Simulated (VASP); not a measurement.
# Fe (P6/mmm) in VASP: a series of runs, part 2 of 2

VASP 6.6.1.

## Step 3: Single point, PBE, collinear spin, ferromagnetic start

This run uses another cell than the first one, of 10.14 Å³/atom.

INCAR

```
PREC = Accurate ; ENCUT = 690
EDIFF = 1E-6 ; ISMEAR = -1
SIGMA = 0.08 ; LREAL = F
LASPH = T ; NELM = 200
ALGO = Normal ; ISIF = 2
LWAVE = F ; LCHARG = F
ISPIN = 2 ; MAGMOM = 2.5
LORBIT = 11 ; LMAXMIX = 4
GGA = PE ; NBANDS = 18
GGA_COMPAT = F
```

KPOINTS

```
regular mesh
0
Gamma
  18 18 16
```

POSCAR

```
Fe
1.0
    2.3057350808      0.0000000000      0.0000000000
   -1.1528675404      1.9968251543      0.0000000000
    0.0000000000      0.0000000000      2.2026003790
Fe
1
Direct
    0.0000000000      0.0000000000      0.0000000000
```

Potentials or basis: VASP PAW PBE potentials, release 64 (Fe_sv).

The run is started by

```console
$ cat potpaw_PBE.64/Fe_sv/POTCAR > POTCAR
$ mpirun -np 1 vasp_std > vasp.out
```

OUTCAR:

```text
PREC = Accurate
   ENCUT = 690
   EDIFF = 1E-6
   ISMEAR = -1
   LREAL = F
   LASPH = T
   NELM = 200
   ISIF = 2
   ISPIN = 2
   LORBIT = 11
   GGA = PE

 ion  position               nearest neighbor table
   1  0.000  0.000  0.000-

  LATTYP: Found a hexagonal cell.
 ALAT       =     2.3057350808
 C/A-ratio  =     0.9552703593

  Lattice vectors:

 A1 = (   2.3057350808,   0.0000000000,   0.0000000000)
 A2 = (  -1.1528675404,   1.9968251543,   0.0000000000)
 A3 = (   0.0000000000,   0.0000000000,   2.2026003790)

Analysis of symmetry for initial positions (statically):
[... 1213 lines left out ...]
  -------------------------------------------------------------------------------------
  Total        2.8696548      2.8696548      2.8842565      0.0000000     -0.0000000      0.0000000
  in kB      453.3723998    453.3723998    455.6793073      0.0000000     -0.0000000      0.0000000
  external PRESSURE =     454.1413690 kB  Pullay stress =       0.0000000 kB

 VOLUME and BASIS-vectors are now :
 -----------------------------------------------------------------------------
  energy-cutoff  :      690.00
  volume of cell :       10.14
      direct lattice vectors                 reciprocal lattice vectors
     2.305735081  0.000000000  0.000000000     0.433701169  0.250397487  0.000000000
    -1.152867540  1.996825154  0.000000000     0.000000000  0.500794973  0.000000000
     0.000000000  0.000000000  2.202600379     0.000000000  0.000000000  0.454008820

 POSITION                                       TOTAL-FORCE (eV/Angst)
 -----------------------------------------------------------------------------------
      0.00000      0.00000      0.00000         0.000000      0.000000      0.000000
 -----------------------------------------------------------------------------------
    total drift:                                0.000000      0.000000      0.000000

  FREE ENERGIE OF THE ION-ELECTRON SYSTEM (eV)
  ---------------------------------------------------
  free  energy   TOTEN  =        -7.6036135450 eV

  energy  without entropy=       -7.5809265668  energy(sigma->0) =       -7.59227006

 total charge

# of ion       s       p       d       tot
------------------------------------------
    1        2.224   6.052   5.638  13.914

 magnetization (x)

# of ion       s       p       d       tot
------------------------------------------
    1        0.007   0.003   1.752   1.762
```

OSZICAR:

```text
N       E                     dE             d eps       ncg     rms          rms(c)
DAV:   1     0.216315509534E+03    0.21632E+03   -0.10230E+04 25150   0.159E+03
DAV:   2     0.719612072337E+00   -0.21560E+03   -0.19949E+03 24150   0.450E+02
DAV:   3    -0.815901982034E+01   -0.88786E+01   -0.87669E+01 27728   0.110E+02
DAV:   4    -0.827503326279E+01   -0.11601E+00   -0.11599E+00 27916   0.127E+01
DAV:   5    -0.827763548326E+01   -0.26022E-02   -0.26021E-02 28346   0.197E+00    0.138E+01
DAV:   6    -0.765637905278E+01    0.62126E+00   -0.21712E+00 26908   0.415E+01    0.769E+00
DAV:   7    -0.760869132568E+01    0.47688E-01   -0.25030E-01 27680   0.132E+01    0.401E+00
DAV:   8    -0.760670442984E+01    0.19869E-02   -0.61046E-03 27844   0.114E+00    0.158E+00
DAV:   9    -0.760350442310E+01    0.32000E-02   -0.35984E-03 31126   0.106E+00    0.274E-01
DAV:  10    -0.760360201825E+01   -0.97595E-04   -0.27184E-04 27094   0.310E-01    0.880E-02
DAV:  11    -0.760361373263E+01   -0.11714E-04   -0.18678E-05 32162   0.846E-02    0.251E-02
DAV:  12    -0.760361354499E+01    0.18764E-06   -0.80382E-06 26006   0.424E-02
   1 F= -.76036135E+01 E0= -.75922701E+01  d E =-.226870E-01  mag=     1.8159
```

Run time: 91 s. Hardware: 1 thread of Intel Xeon Platinum 8488C (Sapphire Rapids), shared host; peak memory 0.23 GiB.

Results:

* Free energy: -7.6036 eV
* Pressure: 45.4 GPa
* Net moment: 1.82 μB per cell
* Site moments: Fe +1.76 μB
* Valence electrons inside the program's atomic spheres: Fe 13.91

Levels at points of the mesh, in eV from the Fermi level:
Spin up:
| k point | band 6 | band 7 | band 8 | band 9 | band 10 | band 11 | band 12 | band 13 |
| --- | --- | --- | --- | --- | --- | --- | --- | --- |
| (0.00, 0.00, 0.00) | -4.78 | -2.43 | -2.43 | -0.01 | -0.01 | 20.92 | 22.84 | 27.17 |
| (0.50, 0.00, 0.00) | -3.86 | -1.76 | -0.40 | -0.36 | 0.71 | 7.69 | 18.44 | 25.36 |
| (0.00, 0.00, 0.50) | -1.98 | -1.98 | -1.90 | -1.59 | -1.59 | 6.13 | 27.92 | 31.02 |
| (0.50, 0.00, 0.50) | -4.41 | -2.35 | 0.84 | 1.61 | 7.29 | 7.45 | 14.06 | 17.38 |
Spin down:
| k point | band 5 | band 6 | band 7 | band 8 | band 9 | band 10 |
| --- | --- | --- | --- | --- | --- | --- |
| (0.00, 0.00, 0.00) | -9.04 | -3.81 | -0.93 | -0.93 | 2.67 | 2.67 |
| (0.50, 0.00, 0.00) | -4.75 | -2.85 | -0.18 | 0.68 | 2.27 | 2.45 |
| (0.00, 0.00, 0.50) | -4.21 | -1.69 | -0.43 | -0.43 | 0.90 | 0.90 |
| (0.50, 0.00, 0.50) | -4.58 | -3.18 | 0.01 | 2.60 | 2.95 | 7.68 |

Caveat: the cell stands under pressure.

## Step 4: Single point, PBE, collinear spin, ferromagnetic start

This run uses another cell than the first one, of 7.61 Å³/atom.

INCAR

```
PREC = Accurate
ENCUT = 690
EDIFF = 1E-6
ISMEAR = -1
SIGMA = 0.08
LREAL = False
LASPH = True
NELM = 200
ALGO = Normal
ISIF = 2
LWAVE = False
LCHARG = False
ISPIN = 2
MAGMOM = 2.5
LORBIT = 11
LMAXMIX = 4
GGA = PE
NBANDS = 18
GGA_COMPAT = False
```

KPOINTS

```
Automatic mesh
0
Gamma
  18 18 16
```

POSCAR

```
Fe
1.0
    2.1266726022      0.0000000000      0.0000000000
   -1.0633363011      1.8417524990      0.0000000000
    0.0000000000      0.0000000000      1.9418447947
Fe
1
Direct
    0.0000000000      0.0000000000      0.0000000000
```

The run is started by

```console
$ cat potpaw_PBE.64/Fe_sv/POTCAR > POTCAR
$ mpirun -np 1 vasp_std > vasp.out
```

Wall time 71 s (1 thread of AMD EPYC 9R45 (Zen 5), shared host); peak memory 0.17 GiB.

Results (log left out):

| Item | Value |
| --- | --- |
| Free energy | -5.9890 eV |
| Pressure | 200.8 GPa |
| Band gap on the k mesh | zero (filled and empty bands overlap) |
| Net moment | 0.00 μB per cell |
| Valence electrons inside the program's atomic spheres | Fe 14.28 |

Stress tensor (GPa, compression positive):
```
201.18   0.00   0.00
  0.00 201.18   0.00
  0.00   0.00 200.04
```

Levels at points of the mesh, in eV from the Fermi level:
Spin up:
```tsv
k point	band 4	band 5	band 6	band 7	band 8	band 9	band 10	band 11	band 12	band 13
(0.00, 0.00, 0.00)	-52.86	-10.75	-6.49	-2.66	-2.66	1.89	1.89	24.01	27.44	34.66
(0.50, 0.00, 0.00)	-52.68	-7.37	-5.10	-0.53	-0.43	1.40	2.03	11.01	21.56	31.03
(0.00, 0.00, 0.50)	-52.79	-5.27	-1.74	-1.74	-1.63	-1.26	-1.26	10.56	31.01	34.00
(0.50, 0.00, 0.50)	-53.15	-8.29	-5.13	-2.46	2.33	3.49	9.58	10.30	17.89	23.79
```
Spin down:
```
           k point  band 6  band 7  band 8  band 9  band 10  band 11
(0.00, 0.00, 0.00)   -6.49   -2.66   -2.66    1.89     1.89    24.01
(0.50, 0.00, 0.00)   -5.10   -0.53   -0.43    1.40     2.03    11.01
(0.00, 0.00, 0.50)   -1.74   -1.74   -1.63   -1.26    -1.26    10.56
(0.50, 0.00, 0.50)   -5.12   -2.46    2.33    3.49     9.58    10.30
```

Caveat: atoms lie so close that the PAW spheres overlap strongly, which falsifies energies and pressures; the cell stands under pressure; the moments typed at the start vanished in this run.
